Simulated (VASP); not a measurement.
# Ge in VASP: single point with PBE

Aim: the single point of Ge with PBE.

Program: VASP 6.6.1. These are calculated values, not measurements. Logs are shortened: lines on timing, memory, paths and dates and some standing lists are left out, and cuts for length are marked.

### Step 1. The cell of the first run

The cell holds a slab with vacuum, 6 atoms: a = 4.074 Å, b = 4.074 Å, c = 21.484 Å, α = 90.00°, β = 90.00°, γ = 120.00°.

### Step 2. Single point, PBE

The input, INCAR:

```
PREC = Accurate
ENCUT = 410
EDIFF = 1E-6
ISMEAR = 0
SIGMA = 0.03
LREAL = F
LASPH = T
NELM = 120
ALGO = Normal
ISIF = 2
LWAVE = F
LCHARG = F
LDIPOL = T
IDIPOL = 3
DIPOL = 0.5 0.5 0.500
GGA = PE
NBANDS = 51
GGA_COMPAT = F
NELMDL = -8
```

The input, KPOINTS:

```
regular mesh
0
Gamma
  9 9 1
```

The input, POSCAR:

```
Ge
1.0
    4.0736809154      0.0000000292      0.0000000000
   -2.0368404830      3.5279111451      0.0000000000
    0.0000000000      0.0000000000     21.4837928063
Ge
6
Direct
    0.0000000000      0.0000000000      0.3238794912
    0.6666666667      0.3333333333      0.3605881699
    0.6666666667      0.3333333333      0.4810331198
    0.3333333333      0.6666666667      0.5189684217
    0.3333333333      0.6666666667      0.6394134072
    1.0000000000      0.0000000000      0.6761221113
```

Potentials or basis: VASP PAW PBE potentials, release 64 (Ge_d).

The run is started by

```
$ cat potpaw_PBE.64/Ge_d/POTCAR > POTCAR
$ mpirun -np 1 vasp_std > vasp.out
```

OUTCAR:

```text
PREC = Accurate
   ENCUT = 410
   EDIFF = 1E-6
   ISMEAR = 0
   LREAL = F
   LASPH = T
   NELM = 120
   ISIF = 2
   GGA = PE
   NELMDL = -8

 ion  position               nearest neighbor table
   1  0.000  0.000  0.324-   2 2.48   2 2.48   2 2.48
   2  0.667  0.333  0.361-   1 2.48   1 2.48   1 2.48   3 2.59
   3  0.667  0.333  0.481-   4 2.49   4 2.49   4 2.49   2 2.59
   4  0.333  0.667  0.519-   3 2.49   3 2.49   3 2.49   5 2.59
   5  0.333  0.667  0.639-   6 2.48   6 2.48   6 2.48   4 2.59
   6  0.000  0.000  0.676-   5 2.48   5 2.48   5 2.48

  LATTYP: Found a hexagonal cell.
 ALAT       =     4.0736809154
 C/A-ratio  =     5.2738035336

  Lattice vectors:

 A1 = (   4.0736809154,   0.0000000292,   0.0000000000)
 A2 = (  -2.0368404830,   3.5279111451,   0.0000000000)
 A3 = (   0.0000000000,   0.0000000000,  21.4837928063)

Analysis of symmetry for initial positions (statically):
=====================================================================
 Subroutine PRICEL returns:
 Original cell was already a primitive cell.

 Routine SETGRP: Setting up the symmetry group for a
 hexagonal supercell.

 Subroutine GETGRP returns: Found 12 space group operations
 (whereof 12 operations were pure point group operations)
 out of a pool of 24 trial point group operations.

The static configuration has the point symmetry D_3d.

Analysis of symmetry for dynamics (positions and initial velocities):
=====================================================================
 Subroutine PRICEL returns:
 Original cell was already a primitive cell.

 Routine SETGRP: Setting up the symmetry group for a
 hexagonal supercell.

 Subroutine GETGRP returns: Found 12 space group operations
 (whereof 12 operations were pure point group operations)
 out of a pool of 24 trial point group operations.

The dynamic configuration has the point symmetry D_3d.

 Subroutine INISYM returns: Found 12 space group operations
 (whereof 12 operations are pure point group operations),
 and found     1 'primitive' translations

----------------------------------------------------------------------------------------

                                     Primitive cell

  volume of cell :     308.7561

  direct lattice vectors                    reciprocal lattice vectors
     4.073680915  0.000000029  0.000000000     0.245478234  0.141726927  0.000000000
    -2.036840483  3.527911145  0.000000000    -0.000000002  0.283453850  0.000000000
     0.000000000  0.000000000 21.483792806     0.000000000  0.000000000  0.046546716

  length of vectors
     4.073680915  4.073680915 21.483792806     0.283453850  0.283453850  0.046546716

  position of ions in fractional coordinates (direct lattice)
     0.000000000  0.000000000  0.323879491
     0.666666667  0.333333333  0.360588170
     0.666666667  0.333333333  0.481033120
     0.333333333  0.666666667  0.518968422
     0.333333333  0.666666667  0.639413407
     0.000000000  0.000000000  0.676122111

  ion indices of the primitive-cell ions
   primitive index   ion index
                 1           1
                 2           2
                 3           3
                 4           4
                 5           5
                 6           6

----------------------------------------------------------------------------------------

 KPOINTS: regular mesh

Automatic generation of k-mesh.
 Grid dimensions read from file:
 generate k-points for:    9    9    1

 Generating k-lattice:

  Cartesian coordinates                     Fractional coordinates (reciprocal lattice)
     0.027275359  0.015747436  0.000000000     0.111111111 -0.000000000  0.000000000
    -0.000000000  0.031494872  0.000000000    -0.000000000  0.111111111  0.000000000
     0.000000000  0.000000000  0.046546716     0.000000000  0.000000000  1.000000000

  Length of vectors
     0.031494872  0.031494872  0.046546716

  Shift w.r.t. Gamma in fractional coordinates (k-lattice)
     0.000000000  0.000000000  0.000000000

 Subroutine IBZKPT returns following result:
 ===========================================

 Found     12 irreducible k-points:

 Following reciprocal coordinates:
            Coordinates               Weight
  0.000000  0.000000  0.000000      1.000000
  0.111111 -0.000000  0.000000      6.000000
  0.222222  0.000000  0.000000      6.000000
  0.333333 -0.000000  0.000000      6.000000
  0.444444  0.000000  0.000000      6.000000
  0.111111  0.111111  0.000000      6.000000
  0.222222  0.111111  0.000000     12.000000
  0.333333  0.111111  0.000000     12.000000
  0.444444  0.111111  0.000000      6.000000
  0.222222  0.222222  0.000000      6.000000
  0.333333  0.222222  0.000000     12.000000
  0.333333  0.333333  0.000000      2.000000
   k-points           NKPTS =     12   k-points in BZ     NKDIM =     12   number of bands    NBANDS=     51
   number of dos      NEDOS =    301   number of ions     NIONS =      6
   total plane-waves  NPLWV = 112896
   dimension x,y,z NGX =    28 NGY =   28 NGZ =  144
   dimension x,y,z NGXF=    56 NGYF=   56 NGZF=  288
   ions per type =               6
   NGX,Y,Z   is equivalent  to a cutoff of  11.43, 11.43, 11.14 a.u.
   NGXF,Y,Z  is equivalent  to a cutoff of  22.85, 22.85, 22.29 a.u.
 SYSTEM =  unknown system
   PREC   = accura    normal or accurate (medium, high low for compatibility)
   ISTART =      0    job   : 0-new  1-cont  2-samecut
   ICHARG =      2    charge: 1-file 2-atom 10-const
   ISPIN  =      1    spin polarized calculation?
   LNONCOLLINEAR =      F non collinear calculations
   LSORBIT =      F    spin-orbit coupling
   LASPH  =      T    aspherical Exc in radial PAW
   ENCUT  =  410.0 eV  30.13 Ry    5.49 a.u.   6.73  6.73 35.47*2*pi/ulx,y,z
   NELM   =    120;   NELMIN=  2; NELMDL= -8     # of ELM steps
   EDIFF  = 0.1E-05   stopping-criterion for ELM
   LREAL  =      F    real-space projection
   EDIFFG = 0.1E-04   stopping-criterion for IOM
   NSW    =      0    number of steps for IOM
   IBRION =     -1    ionic relax: 0-MD 1-quasi-New 2-CG
   NFREE  =      0    steps in history (QN), initial steepest desc. (CG)
   ISIF   =      2    stress and relaxation
   ISYM   =      2    0-nonsym 1-usesym 2-fastsym
   POTIM  = 0.5000    time-step for ionic-motion
   TEBEG  =    0.0;   TEEND  =   0.0 temperature during run
   PSTRESS=    0.0 pullay stress
   NELECT =      84.0000    total number of electrons
   NUPDOWN=      -1.0000    fix difference up-down
   EMIN   =  10.00;   EMAX   =-10.00  energy-range for DOS
   EFERMI =   0.00;   METHOD = LEGACY
   ISMEAR =     0;   SIGMA  =   0.03  broadening in eV -4-tet -1-fermi 0-gaus
   EFERMI_NEDOS =   21; number of points for ismear=-14 and -15
   IALGO  =     38    algorithm
   IMIX   =      4    mixing-type and parameters
     AMIX     =   0.40;   BMIX     =  1.00
     AMIX_MAG =   1.60;   BMIX_MAG =  1.00
  volume/ion in A,a.u.               =      51.46       347.26
  Fermi-wavevector in a.u.,A,eV,Ry     =   1.060790  2.004602 15.310300  1.125275
  Thomas-Fermi vector in A             =   2.196183
   LORBIT       =      0    0 simple, 1 ext, 2 COOP (PROOUT), +10 PAW based schemes
   GGA     = PE    functional components
   LHFCALC =     F    Hartree Fock is set to
   AEXX    =    0.0000 exact exchange contribution
   IVDW    =     0    specifies the selected vdW correction
   LEPSILON=     F    determine dielectric tensor
   LRPA    =     F    only Hartree local field effects (RPA)
 non-spin polarized calculation
 Gauss-broadening in eV      SIGMA  =   0.03
  energy-cutoff  :      410.00
  volume of cell :      308.76
 maximum number of plane-waves:      5841
 NGX is ok and might be reduce to    28

 number of electron      83.9999991 magnetization

 dipolmoment           0.000000      0.000000     -0.000563 electrons x Angstroem

 Free energy of the ion-electron system (eV)
  ---------------------------------------------------
  ext. energy  EPLUGINS =         0.00000000
  ---------------------------------------------------
  free energy    TOTEN  =       -25.34546894 eV

  energy without entropy =      -25.34353234  energy(sigma->0) =      -25.34450064

 E-fermi :  -0.5337     XC(G=0):  -5.1848

 val. band max:       -0.5735103352   @ k =   0.2222   0.2222   0.0000
 cond. band min:      -0.5137225086   @ k =   0.3333   0.2222   0.0000
 fundamental gap:      0.0597878265
 Fermi energy:        -0.5336895331

 k-point     1 :       0.0000    0.0000    0.0000
  band No.  band energies     occupation
      1     -25.0499      2.00000
      2     -25.0499      2.00000
      3     -25.0145      2.00000
      4     -25.0002      2.00000
      5     -24.9964      2.00000
      6     -24.9964      2.00000
[... 43 lines left out ...]
     50       3.3682      0.00000
     51       3.4999      0.00000

 k-point     2 :       0.1111   -0.0000    0.0000
  band No.  band energies     occupation
      1     -25.0547      2.00000
      2     -25.0522      2.00000
      3     -25.0201      2.00000
      4     -24.9969      2.00000
      5     -24.9915      2.00000
      6     -24.9871      2.00000
[... 43 lines left out ...]
     50       3.4649      0.00000
     51       3.7055      0.00000

 k-point     3 :       0.2222    0.0000    0.0000
  band No.  band energies     occupation
      1     -25.0610      2.00000
      2     -25.0562      2.00000
      3     -25.0298      2.00000
      4     -24.9925      2.00000
      5     -24.9810      2.00000
      6     -24.9697      2.00000
[... 43 lines left out ...]
     50       4.0756      0.00000
     51       4.2915      0.00000

 k-point     4 :       0.3333   -0.0000    0.0000
  band No.  band energies     occupation
      1     -25.0624      2.00000
      2     -25.0587      2.00000
      3     -25.0396      2.00000
      4     -24.9870      2.00000
      5     -24.9713      2.00000
      6     -24.9585      2.00000
[... 43 lines left out ...]
     50       4.4221      0.00000
     51       4.8474      0.00000

 k-point     5 :       0.4444    0.0000    0.0000
  band No.  band energies     occupation
      1     -25.0596      2.00000
      2     -25.0590      2.00000
      3     -25.0480      2.00000
      4     -24.9811      2.00000
      5     -24.9661      2.00000
      6     -24.9526      2.00000
[... 43 lines left out ...]
     50       4.8576      0.00000
     51       5.5373      0.00000

 k-point     6 :       0.1111    0.1111    0.0000
  band No.  band energies     occupation
      1     -25.0589      2.00000
      2     -25.0566      2.00000
      3     -25.0265      2.00000
      4     -24.9950      2.00000
      5     -24.9802      2.00000
      6     -24.9763      2.00000
[... 43 lines left out ...]
     50       3.9153      0.00000
     51       4.1812      0.00000

 k-point     7 :       0.2222    0.1111    0.0000
  band No.  band energies     occupation
      1     -25.0626      2.00000
      2     -25.0602      2.00000
      3     -25.0356      2.00000
      4     -24.9881      2.00000
      5     -24.9709      2.00000
      6     -24.9630      2.00000
[... 43 lines left out ...]
     50       4.3832      0.00000
     51       4.5103      0.00000

 k-point     8 :       0.3333    0.1111    0.0000
  band No.  band energies     occupation
      1     -25.0645      2.00000
      2     -25.0594      2.00000
      3     -25.0449      2.00000
      4     -24.9778      2.00000
      5     -24.9655      2.00000
      6     -24.9571      2.00000
[... 43 lines left out ...]
     50       4.6285      0.00000
     51       5.0877      0.00000

 k-point     9 :       0.4444    0.1111    0.0000
  band No.  band energies     occupation
      1     -25.0647      2.00000
      2     -25.0569      2.00000
      3     -25.0505      2.00000
      4     -24.9694      2.00000
      5     -24.9654      2.00000
      6     -24.9561      2.00000
[... 43 lines left out ...]
     50       4.5529      0.00000
     51       5.6424      0.00000

 k-point    10 :       0.2222    0.2222    0.0000
  band No.  band energies     occupation
      1     -25.0677      2.00000
      2     -25.0600      2.00000
      3     -25.0435      2.00000
      4     -24.9767      2.00000
      5     -24.9606      2.00000
      6     -24.9598      2.00000
[... 43 lines left out ...]
     50       4.3959      0.00000
     51       4.5510      0.00000

 k-point    11 :       0.3333    0.2222    0.0000
  band No.  band energies     occupation
      1     -25.0712      2.00000
      2     -25.0573      2.00000
      3     -25.0506      2.00000
      4     -24.9666      2.00000
      5     -24.9618      2.00000
      6     -24.9566      2.00000
[... 43 lines left out ...]
     50       4.4309      0.00000
     51       5.0322      0.00000

 k-point    12 :       0.3333    0.3333    0.0000
  band No.  band energies     occupation
      1     -25.0742      2.00000
      2     -25.0550      2.00000
      3     -25.0542      2.00000
      4     -24.9668      2.00000
      5     -24.9628      2.00000
      6     -24.9568      2.00000
[... 43 lines left out ...]
     50       5.4908      0.00000
     51       5.4911      0.00000

------------------------ aborting loop because EDIFF is reached ----------------------------------------

 vacuum level on the upper side and lower side of the slab       (xc-potential included)        -0.228        -0.221

  FORCE on cell =-STRESS in cart. coord.  units (eV):
  Direction    XX          YY          ZZ          XY          YZ          ZX
  --------------------------------------------------------------------------------------
  -------------------------------------------------------------------------------------
  Total       -0.5663815     -0.5663815     -0.3101213      0.0000000      0.0000000      0.0000000
  in kB       -2.9390299     -2.9390299     -1.6092616      0.0000000      0.0000000      0.0000000
  external PRESSURE =      -2.4957738 kB  Pullay stress =       0.0000000 kB

 VOLUME and BASIS-vectors are now :
 -----------------------------------------------------------------------------
  energy-cutoff  :      410.00
  volume of cell :      308.76
      direct lattice vectors                 reciprocal lattice vectors
     4.073680915  0.000000029  0.000000000     0.245478234  0.141726927  0.000000000
    -2.036840483  3.527911145  0.000000000    -0.000000002  0.283453850  0.000000000
     0.000000000  0.000000000 21.483792806     0.000000000  0.000000000  0.046546716

 POSITION                                       TOTAL-FORCE (eV/Angst)
 -----------------------------------------------------------------------------------
      0.00000      0.00000      6.95816         0.000000      0.000000     -0.006633
      2.03684      1.17597      7.74680        -0.000000      0.000000      0.002152
      2.03684      1.17597     10.33442        -0.000000     -0.000000     -0.002227
     -0.00000      2.35194     11.14941         0.000000     -0.000000      0.002227
     -0.00000      2.35194     13.73703        -0.000000     -0.000000     -0.002152
      0.00000      0.00000     14.52567        -0.000000     -0.000000      0.006633
 -----------------------------------------------------------------------------------
    total drift:                               -0.000000      0.000000     -0.118900

  FREE ENERGIE OF THE ION-ELECTRON SYSTEM (eV)
  ---------------------------------------------------
  free  energy   TOTEN  =       -25.3454689359 eV

  energy  without entropy=      -25.3435323367  energy(sigma->0) =      -25.34450064

 vacuum level on the upper side and lower side of the slab         3.894         3.901
```

It took 4.2 min on 1 thread of Intel Xeon 8481C, shared host; peak memory 0.36 GiB.

What came out:

* Free energy: -25.3455 eV
* Largest force: 0.007 eV/Å
* Band gap on the k mesh: zero (bands 42 and 43 overlap by 0.01 eV)

Forces on the atoms (eV/Å):
```
Ge   0.000  0.000 -0.007
Ge   0.000  0.000  0.002
Ge   0.000  0.000 -0.002
Ge   0.000  0.000  0.002
Ge   0.000  0.000 -0.002
Ge   0.000  0.000  0.007
```

The gap in the log of VASP goes by the Fermi energy; the results here count the filled bands.